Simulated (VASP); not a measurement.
Input of a VASP 6.6.1 run:

Contents of INCAR:

```
PREC = Accurate
ENCUT = 600
EDIFF = 1E-7
ISMEAR = 0
SIGMA = 0.15
LREAL = F
LASPH = T
NELM = 120
ALGO = Normal
ISIF = 3
LWAVE = F
LCHARG = F
GGA = PE
IBRION = 2
NSW = 36
EDIFFG = -0.08
GGA_COMPAT = F
NELMIN = 4
```

Contents of KPOINTS:

```
Automatic mesh
0
Gamma
  3 3 4
```

POSCAR

```
Ta2NbN3
1.0
    5.2063343100      0.0000000000      0.0000000000
   -2.6031671600      4.5088177700      0.0000000000
    0.0000000000      0.0000000000      2.9444826100
Ta Nb N
2 1 3
Direct
    0.6666666700      0.3333333300      0.0000000000
    0.3333333300      0.6666666700      0.0000000000
    0.0000000000      0.0000000000      0.0000000000
    0.3333330000      0.0000000000      0.5000000000
    0.6666670000      0.6666670000      0.5000000000
    0.0000000000      0.3333330000      0.5000000000
```

Potentials or basis: VASP PAW PBE potentials, release 64 (Ta_pv, Nb_sv, N).

Run with:

```console
$ cat potpaw_PBE.64/Ta_pv/POTCAR potpaw_PBE.64/Nb_sv/POTCAR potpaw_PBE.64/N/POTCAR > POTCAR
$ mpirun -np 1 vasp_std > vasp.out
```

(1) What does it give for the relaxed volume?

(2) Predict the space group after relaxing (to 0.1 Å).

(3) What does it give for the relaxed cell?

Answers

(1) 10.96 Å³/atom.

(2) P-62m (No. 189).

(3) a = 5.115 Å, b = 5.115 Å, c = 2.904 Å, α = 90.00°, β = 90.00°, γ = 120.00°.

Caveat: the k points lie up to 0.54 Å⁻¹ apart in the final cell.

Time and hardware: the PBE cell relaxation behind this (6 atoms in its input) took 2.7 min of wall time on one MPI rank of Intel Xeon 8481C. The host was shared, so the time is rough.
